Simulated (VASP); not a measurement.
Set up this calculation in VASP 6.6.1, as the native input.

| Property | Result |
| --- | --- |
| Task | single point |
| Functional | PBE |
| Potentials or basis | VASP PAW PBE potentials, release 64 (Zr_sv, N) |
| Cutoff | 520 eV |
| k mesh | 6 × 6 × 2 |
| Occupations | gaussian, width 0.2 eV |
| Spin | no spin polarisation |
| Dipole correction | no |
| Further INCAR settings | ALGO = Normal; EDIFF = 1e-06; NBANDS = 44 |

The structure of Zr5N2 lies in POSCAR:

```
Zr5N2
1.0
    3.2727329412     -0.0000437635     -0.0021133806
   -1.6365303888      2.8290060049     -0.0108289490
   -0.0073267277     -0.0536799146     13.2246401096
Zr N
5 2
Direct
    0.6663965712      0.3310591433      0.7965377308
    0.3286208416      0.6572508741      0.6050676230
    0.3336102859      0.6689475431      0.2034628371
    0.6713837960      0.3427507157      0.3949313050
   -0.0000172222     -0.0000042660     -0.0000014620
   -0.0024311368      0.9941754003      0.6977778144
    1.0024368644      0.0058205896      0.3022241518
```

These files were run (other wordings do the same):

INCAR

```
SYSTEM = Zr5N2
ALGO = Normal
EDIFF = 1E-6
ENCUT = 520
GGA = PE
ISIF = 2
ISMEAR = 0
LASPH = .True.
LCHARG = .True.
LELF = .True.
LREAL = .False.
LVHAR = .True.
LWAVE = .False.
NBANDS = 44
NELM = 80
PREC = Accurate
SIGMA = 0.2
```

KPOINTS

```
k-points
0
Gamma
  6 6 2
  0 0 0
```

Potentials or basis: VASP PAW PBE potentials, release 64 (Zr_sv, N).

Run with:

```bash
$ cat potpaw_PBE.64/Zr_sv/POTCAR potpaw_PBE.64/N/POTCAR > POTCAR
$ mpirun -np 1 vasp_std > vasp.out
```

It gave:

- Pressure: 0.1 GPa
- Largest force: 0.020 eV/Å
- Band gap on the k mesh: zero (bands 35 and 36 overlap by 0.90 eV)

Caveat: the k points lie up to 0.37 Å⁻¹ apart, too coarse for converged energies and pressures of a metal.

Wall time 2.2 min on 1 thread of Intel(R) Xeon(R) 6975P-C (Granite Rapids), with other jobs on the host, peak memory 0.31 GiB.
